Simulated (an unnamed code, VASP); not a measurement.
# One calculation of HfBi3O, two programs

```
Hf Bi O
1.0
     4.67618    0.00000    0.00000
    -2.33809    4.04969    0.00000
     0.00000    0.00000    7.09167
Hf Bi O
1 3 1
Direct
  0.00000 0.00000 0.00000
  0.50000 0.00000 0.50000
  0.00000 0.50000 0.50000
  0.50000 0.50000 0.50000
  0.00000 0.00000 0.50000
```

Alike in both runs: task relaxation of cell and atoms; functional PBE; k mesh 6 × 6 × 4; occupations gaussian, width 0.1 eV; no spin polarisation.

```csv
,VASP,unnamed code
version,VASP 6.6.1,unnamed code
potentials or method,"VASP PAW PBE potentials, release 64 (Hf_pv, Bi_d, O)","scalar-relativistic, plane waves, PAW"
plane-wave cutoff (eV),600,420
valence electrons in the cell,61,77
```

```csv
,VASP,unnamed code,unnamed code less VASP
"gap on the k mesh at the Fermi level, each at its own relaxed structure (eV)",none,none,-
relaxed volume (Å³/atom),27.43,28.82,+1.393
relaxed length of the cell vector where the two differ most in proportion (Å),6.383,6.575,+0.1919
```

A gap of «none» marks a metal or a gap that the smearing closes. One of these differences is far larger than is usual between the two programs; its cause wasn't traced. VASP's potentials hold 61 valence electrons a cell and the unnamed code's 77, so a difference there can come from the potentials and not from the codes.

Neither program's run includes spin-orbit coupling.

Time and hardware:

|  | VASP | unnamed code |
| --- | --- | --- |
| wall time | not given | 263 s |
| run on | 1 core | 1 thread |
| processor | Intel Xeon Platinum 8488C (Sapphire Rapids) | Arm Neoverse V2 |
| launch command | `mpirun -np 1 vasp_std > vasp.out` | `dft run input.yaml --threads 1 --pin off --max-ram 2560MiB --backend cpu --events-out ev --progress --plain --runs-dir out` |

Each run was timed once on a host shared with other jobs, which can slow it. The unnamed code's time covers its whole relaxation, of 25 steps. The unnamed code was a development build.
